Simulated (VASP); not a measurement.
# CSO in VASP: notebook, part 2 of 2

VASP 6.6.1. Earlier steps stand in the parts before.

## (4) Single point, PBE

Input file INCAR:

```
SYSTEM = CSO
  PREC = Accurate
  ENCUT = 910
  EDIFF = 1E-6
  ISMEAR = -1
  SIGMA = 0.02
  LREAL = Auto
  LASPH = .True.
  NELM = 120
  ALGO = Normal
  ISIF = 2
  LWAVE = .False.
  LCHARG = .True.
  GGA = PE
  LELF = .True.
  LVHAR = .True.
  NBANDS = 63
  GGA_COMPAT = .False.
```

Input file KPOINTS:

```
regular mesh
0
Gamma
  1 1 1
  0 0 0
```

Input file POSCAR:

```
CSO
1.0
    7.6528630000      0.0000000000      0.0000000000
    0.0000000000      7.6528630000      0.0000000000
    0.0000000000      0.0000000000      7.6528630000
O C S
6 6 6
Direct
    0.5075355458      0.7594020695      0.0171439107
    0.8571955358      0.1081294674     -0.1008119445
    0.5529956567      0.0574294875      0.6517430143
    0.8034640108      0.3306605645      0.4033261800
    0.4059265140      0.4127605577      0.9672850540
    0.8668912536      0.7951664625      0.6998426602
    0.5669904191      0.8069398342      0.1443642726
    0.9661220905      0.0868433160      0.0086764914
    0.4074684206      0.0329288529      0.6305221980
    0.9404323585      0.3901154378      0.4089319252
    0.4481329406      0.4346477913      0.8266448779
    0.8988008801      0.6711213829      0.7790548452
    0.6545785545      0.8464413906      0.3199848214
    1.0985561874      0.0017509787      0.1395425477
    0.2132535236     -0.0335560691      0.5791427339
    1.1280745520      0.4368561152      0.4736789356
    0.4659171345      0.4639570838      0.6179517391
    0.9134228589      0.5322713865      0.9212761289
```

Potentials or basis: VASP PAW PBE potentials, release 64 (O_h, C_h, S).

Run with:

```console
cat potpaw_PBE.64/O_h/POTCAR potpaw_PBE.64/C_h/POTCAR potpaw_PBE.64/S/POTCAR > POTCAR
mpirun -np 1 vasp_gam > vasp.out
```

OUTCAR:

```text
SYSTEM = CSO
   PREC = Accurate
   ENCUT = 910
   EDIFF = 1E-6
   ISMEAR = -1
   LREAL = Auto
   LASPH = .True.
   NELM = 120
   ISIF = 2
   GGA = PE

 ion  position               nearest neighbor table
   1  0.508  0.759  0.017-   7 1.13
   2  0.857  0.108  0.899-   8 1.19
   3  0.553  0.057  0.652-   9 1.14
   4  0.803  0.331  0.403-  10 1.14
   5  0.406  0.413  0.967-  11 1.14
   6  0.867  0.795  0.700-  12 1.15
   7  0.567  0.807  0.144-   1 1.13  13 1.53
   8  0.966  0.087  0.009-   2 1.19  14 1.57
   9  0.407  0.033  0.631-   3 1.14  15 1.62
  10  0.940  0.390  0.409-   4 1.14  16 1.56
  11  0.448  0.435  0.827-   5 1.14  17 1.62
  12  0.899  0.671  0.779-   6 1.15  18 1.53
  13  0.655  0.846  0.320-   7 1.53
  14  0.099  0.002  0.140-   8 1.57
  15  0.213  0.966  0.579-   9 1.62
  16  0.128  0.437  0.474-  10 1.56
  17  0.466  0.464  0.618-  11 1.62
  18  0.913  0.532  0.921-  12 1.53

  LATTYP: Found a simple cubic cell.
 ALAT       =     7.6528630000

  Lattice vectors:

 A1 = (   7.6528630000,   0.0000000000,   0.0000000000)
[... 190 lines left out ...]
 Fermi energy:        -1.4016160735

 k-point     1 :       0.0000    0.0000    0.0000
  band No.  band energies     occupation
      1     -24.2540      2.00000
      2     -24.0956      2.00000
      3     -24.0526      2.00000
      4     -23.9156      2.00000
      5     -23.8167      2.00000
      6     -23.1808      2.00000
[... 52 lines left out ...]
     59       3.2594      0.00000
     60       3.4116      0.00000
 [bands above 60 left out]

------------------------ aborting loop because EDIFF is reached ----------------------------------------

  FORCE on cell =-STRESS in cart. coord.  units (eV):
  Direction    XX          YY          ZZ          XY          YZ          ZX
  --------------------------------------------------------------------------------------
  -------------------------------------------------------------------------------------
  Total        8.4336962      6.9909242      8.3471159      1.8586998     -0.1145100      1.9696893
  in kB       30.1478759     24.9904086     29.8383780      6.6442814     -0.4093380      7.0410348
  external PRESSURE =      28.3255541 kB  Pullay stress =       0.0000000 kB

 VOLUME and BASIS-vectors are now :
 -----------------------------------------------------------------------------
  energy-cutoff  :      910.00
  volume of cell :      448.20
      direct lattice vectors                 reciprocal lattice vectors
     7.652863000  0.000000000  0.000000000     0.130670051  0.000000000  0.000000000
     0.000000000  7.652863000  0.000000000     0.000000000  0.130670051  0.000000000
     0.000000000  0.000000000  7.652863000     0.000000000  0.000000000  0.130670051

 POSITION                                       TOTAL-FORCE (eV/Angst)
 -----------------------------------------------------------------------------------
      3.88410      5.81160      0.13120        -1.723424     -0.602344     -3.478444
      6.56000      0.82750      6.88136         1.404880      0.720015      1.584818
      4.23200      0.43950      4.98770         2.227914      0.842475      0.774112
      6.14880      2.53050      3.08660        -2.759787     -0.743611     -1.182283
      3.10650      3.15880      7.40250        -0.320133     -0.680976      3.090233
      6.63420      6.08530      5.35580        -0.013122      1.165793     -1.825921
[... 10 lines left out ...]
      3.56560      3.55060      4.72910         0.888100      0.005981      2.446056
      6.99030      4.07340      7.05040         0.525792     -1.676532      1.040244
 -----------------------------------------------------------------------------------
    total drift:                               -0.000950     -0.005989      0.006280

  FREE ENERGIE OF THE ION-ELECTRON SYSTEM (eV)
  ---------------------------------------------------
  free  energy   TOTEN  =      -118.1920205404 eV

  energy  without entropy=     -118.1920205403  energy(sigma->0) =     -118.19202054
```

stdout:

```text
POSCAR found type information on POSCAR O C S
 POSCAR found :  3 types and      18 ions
 scaLAPACK will be used
 LDA part: xc-table for (Slater+PW92), standard interpolation
 POSCAR, INCAR and KPOINTS ok, starting setup
 FFT: planning ... GRIDC
 FFT: planning ... GRID_SOFT
 FFT: planning ... GRID
 WAVECAR not read
 entering main loop
```

Run time: 73 s. Hardware: 1 thread of AMD EPYC 9R45 (Zen 5), shared host; peak memory 0.87 GiB.

Results:

- Free energy: -118.1920 eV
- Pressure: 2.8 GPa
- Largest force: 5.186 eV/Å
- Band gap on the k mesh: 3.99 eV

Forces on the atoms (eV/Å):
```
O   -1.723 -0.602 -3.478
O    1.405  0.720  1.585
O    2.228  0.842  0.774
O   -2.760 -0.744 -1.182
O   -0.320 -0.681  3.090
O   -0.013  1.166 -1.826
C    1.134  0.131  2.103
C   -1.425 -1.439 -1.565
C   -4.041 -1.968 -1.408
C    1.966  0.045  1.415
C   -0.022  0.760 -5.129
C   -0.575  0.446  0.872
S    0.639  0.593  1.271
S    0.014  0.807 -0.038
S    1.928  0.943  0.848
S    0.152  0.651 -0.816
S    0.888  0.006  2.446
S    0.526 -1.677  1.040
```

Caveat: the k points lie up to 0.82 Å⁻¹ apart; the cutoff is under 1.25 times the usual one of these potentials, so pressure, stress and relaxed cells hold a basis-set (Pulay) error.
